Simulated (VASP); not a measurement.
# SnSe2 (P-3m1) in VASP: a series of runs, part 2 of 3

VASP 6.6.1. Earlier steps stand in the parts before.

## (3) Relaxation of shape and atoms at fixed volume, PBE+D3(BJ) (27.11 Å³/atom)

This run uses another cell than the first one, of 27.11 Å³/atom.

Input file INCAR:

```
ALGO     = Normal         # electronic algorithm
EDIFF    = 1E-7           # SCF threshold, eV
EDIFFG   = -0.01          # ionic threshold
ENCUT    = 500            # plane-wave cutoff, eV
GGA      = PE             # functional
GGA_COMPAT= False        
IBRION   = 2              # ionic algorithm
ISIF     = 4              # what is computed and relaxed
ISMEAR   = 0              # smearing method
IVDW     = 12             # dispersion correction
LASPH    = True           # aspherical terms in the spheres
LCHARG   = False          # write CHGCAR
LREAL    = False          # projectors in reciprocal space
LWAVE    = False          # write WAVECAR
NELM     = 120            # most SCF steps
NELMIN   = 4            
NSW      = 50             # ionic steps
PREC     = Accurate       # precision mode
SIGMA    = 0.02           # smearing width, eV
```

Input file KPOINTS:

```
k-points
0
Gamma
  12 12 6
```

Input file POSCAR:

```
SnSe2
1.0
    3.8891216585      0.0000000000      0.0000000000
   -1.9445608292      3.3680781547      0.0000000000
    0.0000000000      0.0000000000      6.2083915548
Sn Se
1 2
Direct
    0.0000000000      0.0000000000      0.0000000000
    0.3333333333      0.6666666667      0.2590551765
    0.6666666667      0.3333333333      0.7409448235
```

Potentials or basis: VASP PAW PBE potentials, release 64 (Sn_d, Se).

On the command line:

```console
$ cat potpaw_PBE.64/Sn_d/POTCAR potpaw_PBE.64/Se/POTCAR > POTCAR
$ mpirun -np 1 vasp_std > vasp.out
```

OUTCAR:

```text
EDIFF = 1E-7
   EDIFFG = -0.01
   ENCUT = 500
   GGA = PE
   IBRION = 2
   ISIF = 4
   ISMEAR = 0
   IVDW = 12
   LASPH = True
   LREAL = False
   NELM = 120
   NELMIN = 4
   NSW = 50
   PREC = Accurate
 IVDW          = 12

 ion  position               nearest neighbor table
   1  0.000  0.000  0.000-   2 2.76   3 2.76   3 2.76   2 2.76   3 2.76   2 2.76
   2  0.333  0.667  0.259-   1 2.76   1 2.76   1 2.76
   3  0.667  0.333  0.741-   1 2.76   1 2.76   1 2.76

  LATTYP: Found a hexagonal cell.
 ALAT       =     3.8891216585
 C/A-ratio  =     1.5963479932

  Lattice vectors:

 A1 = (   3.8891216585,   0.0000000000,   0.0000000000)
 A2 = (  -1.9445608292,   3.3680781547,   0.0000000000)
 A3 = (   0.0000000000,   0.0000000000,   6.2083915548)

Analysis of symmetry for initial positions (statically):
=====================================================================
 Subroutine PRICEL returns:
 Original cell was already a primitive cell.

 Routine SETGRP: Setting up the symmetry group for a
 hexagonal supercell.

 Subroutine GETGRP returns: Found 12 space group operations
 (whereof 12 operations were pure point group operations)
 out of a pool of 24 trial point group operations.

The static configuration has the point symmetry D_3d.

Analysis of symmetry for dynamics (positions and initial velocities):
=====================================================================
 Subroutine PRICEL returns:
 Original cell was already a primitive cell.

 Routine SETGRP: Setting up the symmetry group for a
 hexagonal supercell.

 Subroutine GETGRP returns: Found 12 space group operations
 (whereof 12 operations were pure point group operations)
 out of a pool of 24 trial point group operations.

The dynamic configuration has the point symmetry D_3d.

 Subroutine INISYM returns: Found 12 space group operations
 (whereof 12 operations are pure point group operations),
 and found     1 'primitive' translations

----------------------------------------------------------------------------------------

                                     Primitive cell

  volume of cell :      81.3229

  direct lattice vectors                    reciprocal lattice vectors
     3.889121659  0.000000000  0.000000000     0.257127467  0.148452612  0.000000000
    -1.944560829  3.368078155  0.000000000     0.000000000  0.296905224  0.000000000
     0.000000000  0.000000000  6.208391555     0.000000000  0.000000000  0.161072315

  length of vectors
     3.889121659  3.889121659  6.208391555     0.296905224  0.296905224  0.161072315

  position of ions in fractional coordinates (direct lattice)
     0.000000000  0.000000000  0.000000000
     0.333333333  0.666666667  0.259055176
     0.666666667  0.333333333  0.740944824

  ion indices of the primitive-cell ions
   primitive index   ion index
                 1           1
                 2           2
                 3           3

----------------------------------------------------------------------------------------

 KPOINTS: k-points

Automatic generation of k-mesh.
 Grid dimensions read from file:
 generate k-points for:   12   12    6

 Generating k-lattice:

  Cartesian coordinates                     Fractional coordinates (reciprocal lattice)
     0.021427289  0.012371051  0.000000000     0.083333333  0.000000000  0.000000000
     0.000000000  0.024742102  0.000000000     0.000000000  0.083333333  0.000000000
     0.000000000  0.000000000  0.026845386     0.000000000  0.000000000  0.166666667

  Length of vectors
     0.024742102  0.024742102  0.026845386

  Shift w.r.t. Gamma in fractional coordinates (k-lattice)
     0.000000000  0.000000000  0.000000000

 Subroutine IBZKPT returns following result:
 ===========================================

 Found    100 irreducible k-points:

 Following reciprocal coordinates:
            Coordinates               Weight
  0.000000  0.000000  0.000000      1.000000
  0.083333 -0.000000  0.000000      6.000000
  0.166667 -0.000000  0.000000      6.000000
  0.250000 -0.000000  0.000000      6.000000
  0.333333 -0.000000  0.000000      6.000000
  0.416667  0.000000  0.000000      6.000000
[... 16 lines left out ...]
  0.166667 -0.000000  0.166667      6.000000
  0.000000  0.166667  0.166667      6.000000
 [... further k-points ...]
   k-points           NKPTS =    100   k-points in BZ     NKDIM =    100   number of bands    NBANDS=     17
   number of dos      NEDOS =    301   number of ions     NIONS =      3
   total plane-waves  NPLWV =  37632
   dimension x,y,z NGX =    28 NGY =   28 NGZ =   48
   dimension x,y,z NGXF=    56 NGYF=   56 NGZF=   96
   ions per type =               1   2
   NGX,Y,Z   is equivalent  to a cutoff of  11.97, 11.97, 12.85 a.u.
   NGXF,Y,Z  is equivalent  to a cutoff of  23.94, 23.94, 25.71 a.u.
 SYSTEM =  unknown system
   PREC   = accura    normal or accurate (medium, high low for compatibility)
   ISTART =      0    job   : 0-new  1-cont  2-samecut
   ICHARG =      2    charge: 1-file 2-atom 10-const
   ISPIN  =      1    spin polarized calculation?
   LNONCOLLINEAR =      F non collinear calculations
   LSORBIT =      F    spin-orbit coupling
   LASPH  =      T    aspherical Exc in radial PAW
   ENCUT  =  500.0 eV  36.75 Ry    6.06 a.u.   7.09  7.09 11.32*2*pi/ulx,y,z
   NELM   =    120;   NELMIN=  4; NELMDL= -5     # of ELM steps
   EDIFF  = 0.1E-06   stopping-criterion for ELM
   LREAL  =      F    real-space projection
   EDIFFG = -.1E-01   stopping-criterion for IOM
   NSW    =     50    number of steps for IOM
   IBRION =      2    ionic relax: 0-MD 1-quasi-New 2-CG
   NFREE  =      1    steps in history (QN), initial steepest desc. (CG)
   ISIF   =      4    stress and relaxation
   ISYM   =      2    0-nonsym 1-usesym 2-fastsym
   POTIM  = 0.5000    time-step for ionic-motion
   TEBEG  =    0.0;   TEEND  =   0.0 temperature during run
   PSTRESS=    0.0 pullay stress
   NELECT =      26.0000    total number of electrons
   NUPDOWN=      -1.0000    fix difference up-down
   EMIN   =  10.00;   EMAX   =-10.00  energy-range for DOS
   EFERMI =   0.00;   METHOD = LEGACY
   ISMEAR =     0;   SIGMA  =   0.02  broadening in eV -4-tet -1-fermi 0-gaus
   EFERMI_NEDOS =   21; number of points for ismear=-14 and -15
   IALGO  =     38    algorithm
   IMIX   =      4    mixing-type and parameters
     AMIX     =   0.40;   BMIX     =  1.00
     AMIX_MAG =   1.60;   BMIX_MAG =  1.00
  volume/ion in A,a.u.               =      27.11       182.93
  Fermi-wavevector in a.u.,A,eV,Ry     =   1.119425  2.115407 17.049630  1.253112
  Thomas-Fermi vector in A             =   2.256064
   LORBIT       =      0    0 simple, 1 ext, 2 COOP (PROOUT), +10 PAW based schemes
   GGA     = PE    functional components
   LHFCALC =     F    Hartree Fock is set to
   AEXX    =    0.0000 exact exchange contribution
   IVDW    =    12    specifies the selected vdW correction
   LEPSILON=     F    determine dielectric tensor
   LRPA    =     F    only Hartree local field effects (RPA)
 conjugate gradient relaxation of ions
 non-spin polarized calculation
 Gauss-broadening in eV      SIGMA  =   0.02
  energy-cutoff  :      500.00
  volume of cell :       81.32
 maximum number of plane-waves:      2091
   NGX = 15   NGY = 15   NGZ = 23

--------------------------------------- Ionic step        1  -------------------------------------------

 number of electron      25.9999999 magnetization

 Free energy of the ion-electron system (eV)
  ---------------------------------------------------
  ext. energy  EPLUGINS =         0.00000000
  ---------------------------------------------------
  free energy    TOTEN  =       -11.84516428 eV

  energy without entropy =      -11.84516428  energy(sigma->0) =      -11.84516428

------------------------ aborting loop because EDIFF is reached ----------------------------------------

 Edisp (eV)   -1.02699

 E8    (eV) :    -0.4495
[... 196 lines left out ...]
--------------------------------------- Ionic step        6  -------------------------------------------

 number of electron      26.0000003 magnetization

 Free energy of the ion-electron system (eV)
  ---------------------------------------------------
  ext. energy  EPLUGINS =         0.00000000
  ---------------------------------------------------
  free energy    TOTEN  =       -11.85359132 eV

  energy without entropy =      -11.85359132  energy(sigma->0) =      -11.85359132

 E-fermi :   3.7745     XC(G=0):  -9.2392

 val. band max:        3.6200743035   @ k =   0.0833   0.0833   0.0000
 cond. band min:       4.2494392225   @ k =   0.0000   0.4167   0.3333
 fundamental gap:      0.6293649190
 Fermi energy:         3.7744878137

 k-point     1 :       0.0000    0.0000    0.0000
  band No.  band energies     occupation
      1     -17.5658      2.00000
      2     -17.5658      2.00000
      3     -17.5330      2.00000
      4     -17.5230      2.00000
      5     -17.5230      2.00000
      6      -9.9342      2.00000
[... 457 lines left out ...]
      4     -17.5252      2.00000
      5     -17.5220      2.00000
      6      -9.6457      2.00000
[... 9 lines left out ...]
     16       8.4875      0.00000
     17       8.7548      0.00000

 [... further k-points ...]

------------------------ aborting loop because EDIFF is reached ----------------------------------------

 Edisp (eV)   -1.02635

 E8    (eV) :    -0.4492
[... 26 lines left out ...]
  FREE ENERGIE OF THE ION-ELECTRON SYSTEM (eV)
  ---------------------------------------------------
  free  energy   TOTEN  =       -12.8799404543 eV

  energy  without entropy=      -12.8799404543  energy(sigma->0) =      -12.87994045

 reached required accuracy - stopping structural energy minimisation
```

It took 10 min on 1 thread of Oxide Virtual Turin-like, shared host; peak memory 0.26 GiB.

Results:

- Free energy: -12.8799 eV
- Energy gained by relaxing: 2.6 meV/atom
- Ionic steps: 6
- Pressure after relaxing: -1.2 GPa
- Largest force after relaxing: 0.005 eV/Å
- Band gap on the k mesh: 0.63 eV (least direct gap 1.04 eV)
- Dispersion energy per atom: -0.342 eV

Forces in eV/Å, atoms in the order of the input:
```
Sn   0.000  0.000  0.000
Se   0.000  0.000  0.005
Se   0.000  0.000 -0.005
```

The path:
```tsv
step	energy change (eV)	largest force (eV/Å)	pressure (GPa)	volume (Å³)
1	0.0000	0.1953	-2.31	81.32
2	-0.0030	0.1184	-2.03	81.32
3	-0.0050	0.0071	-1.63	81.32
4	-0.0050	0.0128	-1.55	81.32
5	-0.0069	0.0094	-1.37	81.32
6	-0.0078	0.0051	-1.16	81.32
```

Final structure:
```
Sn Se
1.0
     3.85983    0.00000    0.00000
    -1.92992    3.34271    0.00000
     0.00000    0.00000    6.30297
Sn Se
1 2
Cartesian
  3.8598 0.0000 0.0000
  0.0000 2.2285 1.5955
  1.9299 1.1142 4.7075
```

Levels at points of the mesh, in eV from the valence-band top:
| k point | band 11 | band 12 | band 13 | band 14 | band 15 | band 16 |
| --- | --- | --- | --- | --- | --- | --- |
| (0.00, 0.00, 0.00) | -0.26 | -0.26 | -0.14 | 0.90 | 3.07 | 4.60 |
| (0.50, 0.00, 0.00) | -2.34 | -1.19 | -0.25 | 1.11 | 3.73 | 5.25 |
| (0.00, 0.00, 0.50) | -0.61 | -0.11 | -0.11 | 2.32 | 2.95 | 4.36 |
| (0.50, 0.00, 0.50) | -1.93 | -0.78 | -0.62 | 0.68 | 4.14 | 4.71 |

Caveat: semilocal functionals underestimate gaps, and a narrow one can read as zero; spin-orbit coupling is left out, which moves the levels of the heavy elements. A k mesh can miss the band edges.

[end of part 2 of 3]
